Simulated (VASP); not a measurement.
Wanted: the native input for a VASP 6.6.1 run.

```yaml
Task: single point
Functional: LDA
Potentials_or_basis: VASP PAW LDA potentials, release 64 (In_d, As)
Cutoff: 400 eV
k_mesh: 12 × 12 × 12
Occupations: gaussian, width 0.1 eV
Spin: no spin polarisation
Dipole_correction: no
k_mesh_for_the_DOS: 18 × 18 × 18
Occupations_for_the_DOS: tetrahedron
Further_INCAR_settings: ALGO = Normal; EDIFF = 1e-06
```

InAs:

```
CELL_PARAMETERS angstrom
0.00000 3.01295 3.01295
3.01295 0.00000 3.01295
3.01295 3.01295 0.00000
ATOMIC_POSITIONS crystal
In 0.00000 0.00000 0.00000
As 0.25000 0.25000 0.25000
```

These files were run (other wordings do the same):

POSCAR

```
InAs
1.0
    0.0000000000      3.0129534736      3.0129534736
    3.0129534736      0.0000000000      3.0129534736
    3.0129534736      3.0129534736      0.0000000000
In As
1 1
Direct
    0.0000000000      0.0000000000      0.0000000000
    0.2500000000      0.2500000000      0.2500000000
```

INCAR.step1

```
ALGO = Normal
EDIFF = 1E-6
ENCUT = 400
GGA = CA
GGA_COMPAT = False
ISIF = 2
ISMEAR = 0
LASPH = True
LCHARG = True
LORBIT = 11
LREAL = False
LWAVE = False
NBANDS = 16
NEDOS = 2001
NELM = 120
PREC = Accurate
SIGMA = 0.1
```

KPOINTS.step1

```
k-points
0
Gamma
  12 12 12
```

INCAR.step2

```
ALGO = Normal
EDIFF = 1E-6
ENCUT = 400
GGA = CA
GGA_COMPAT = False
ICHARG = 11
ISIF = 2
ISMEAR = -5
LASPH = True
LCHARG = False
LORBIT = 11
LREAL = False
LWAVE = False
NEDOS = 2001
NELM = 120
PREC = Accurate
SIGMA = 0.1
```

KPOINTS.step2

```
k-points
0
Gamma
  18 18 18
```

Potentials or basis: VASP PAW LDA potentials, release 64 (In_d, As).

Launch:

```console
$ cat potpaw_LDA.64/In_d/POTCAR potpaw_LDA.64/As/POTCAR > POTCAR
$ cp INCAR.step1 INCAR
$ cp KPOINTS.step1 KPOINTS
$ mpirun -np 1 vasp_std > vasp.out
$ cp INCAR.step2 INCAR
$ cp KPOINTS.step2 KPOINTS
$ mpirun -np 1 vasp_std > vasp.out
```

Results of the run:

```
Valence electrons inside the program's atomic spheres : In 11.51; As 2.82
```

Wall time 53 s on 1 thread of Intel Xeon 8481C, with other jobs on the host, peak memory 0.23 GiB.
